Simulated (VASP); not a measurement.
**GaC3: single point with revPBE+D3(BJ)**

The system is GaC3.

```
CELL_PARAMETERS angstrom
3.37875 0.00000 0.00000
0.00000 3.37875 0.00000
0.00000 0.00000 3.37875
ATOMIC_POSITIONS crystal
Ga 0.00000 0.00000 0.00000
C 0.00000 0.50000 0.50000
C 0.50000 0.00000 0.50000
C 0.50000 0.50000 0.00000
```

```yaml
Program: VASP 6.6.1
Task: single point
Functional: revPBE
Dispersion: D3(BJ)
Potentials_or_basis: VASP PAW PBE potentials, release 64 (Ga_d, C)
Cutoff: 600 eV
k_mesh: 8 × 8 × 8
Occupations: fermi-dirac, width 0.15 eV
Spin: no spin polarisation
Dipole_correction: no
Further_INCAR_settings: ALGO = Normal; EDIFF = 1e-06; NBANDS = 20
```

| Quantity | Value |
| --- | --- |
| Pressure | 0.3 GPa |
| Band gap on the k mesh | zero (an odd number of electrons rules out a gap without spin polarisation) |
| Dispersion energy per atom | -0.472 eV |

Levels at points of the mesh, in eV from the Fermi level:
```csv
k point,band 10,band 11,band 12,band 13,band 14,band 15,band 16,band 17
"(0.00, 0.00, 0.00)",-5.11,-5.11,-0.21,1.22,1.22,1.22,3.69,3.69
"(0.50, 0.00, 0.00)",-2.73,-1.99,-1.87,-1.87,-0.60,0.69,3.46,3.46
"(0.50, 0.50, 0.00)",-1.12,-0.58,-0.58,-0.50,-0.50,-0.24,3.85,4.31
"(0.50, 0.50, 0.50)",-6.76,-6.76,-6.62,-3.36,4.35,4.35,4.35,4.79
```

Wall time 29 s on 1 thread of Intel Xeon 8481C, with other jobs on the host, peak memory 0.18 GiB.

Caveat: the PAW data sets were made with another functional, which shifts forces and pressure a little; an odd number of electrons without spin polarisation forces a metal; a magnetic or distorted state may lie lower.
